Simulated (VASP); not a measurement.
Input of a VASP 6.6.1 run:

INCAR

```
  PREC = Accurate
  ENCUT = 520
  EDIFF = 1E-7
  ISMEAR = 0
  SIGMA = 0.1
  LREAL = Auto
  LASPH = True
  NELM = 60
  ALGO = Normal
  ISIF = 2
  LWAVE = False
  LCHARG = False
  LDIPOL = True
  IDIPOL = 3
  DIPOL = 0.5 0.5 0.640
  GGA = PE
  NBANDS = 110
  LUSENCCL = False
```

The input KPOINTS:

```
Automatic mesh
0
Gamma
  7 6 1
```

Contents of POSCAR:

```
Ti
1.0
    5.2931304610      0.0000000000      0.0000000000
    0.0000000000      5.6802178820      0.0000000000
    0.0000000000      0.0000000000     31.1363323814
Ti
16
Direct
    0.8766922752      0.1628697462      0.5149555637
    0.3715594536      0.8844099450      0.5161510734
    0.8788937131      0.6374932500      0.5404489363
    0.3734127568      0.4055343266      0.5381769449
    0.1543480482      0.1378376865      0.6006233808
    0.6589063988      0.9102419678      0.6007304398
    0.2035272237      0.6525861719      0.6067190786
    0.6824326718      0.3808296205      0.6058966755
    0.8965320006      0.1415061073      0.6802133907
    0.3894607607      0.9080141517      0.6793445088
    0.8613582644      0.6511047063      0.6786342817
    0.3735163110      0.3906520242      0.6814617544
    0.1942053483      0.1436461985      0.7514921240
    0.6912337096      0.8990369182      0.7491093545
    0.1793814357      0.6526394895      0.7464984288
    0.6931269908      0.3938653584      0.7481528140
```

Potentials or basis: VASP PAW PBE potentials, release 64 (Ti_sv).

Run with:

```console
$ cat potpaw_PBE.64/Ti_sv/POTCAR > POTCAR
$ mpirun -np 1 vasp_std > vasp.out
```

Problem. What does it give for the largest force?

Solution. 1.227 eV/Å.

Problem. Estimate the band gap on the k mesh.

Solution. Zero (bands 96 and 97 overlap by 0.29 eV).

Forces in eV/Å, atoms in the order of the input:
```
Ti  -0.069 -0.206  1.200
Ti  -0.169  0.256  1.188
Ti   0.136  0.279 -0.707
Ti   0.087 -0.348 -0.622
Ti  -0.073 -0.138 -0.436
Ti  -0.133  0.065 -0.417
Ti   0.042  0.095 -0.113
Ti   0.111 -0.014 -0.110
Ti   0.015 -0.002  0.041
Ti   0.014 -0.001  0.052
Ti   0.001 -0.007 -0.019
Ti   0.005  0.037 -0.013
Ti  -0.008  0.006 -0.007
Ti   0.044  0.002 -0.002
Ti  -0.032 -0.007 -0.018
Ti   0.029 -0.018 -0.017
```

Cost: the PBE single point behind this (16 atoms in its input) took 26 min of wall time on one NVIDIA H100 GPU, with one MPI rank of Intel Xeon Platinum 8481C (Sapphire Rapids). The host and GPU were shared with other jobs, which can slow a run.
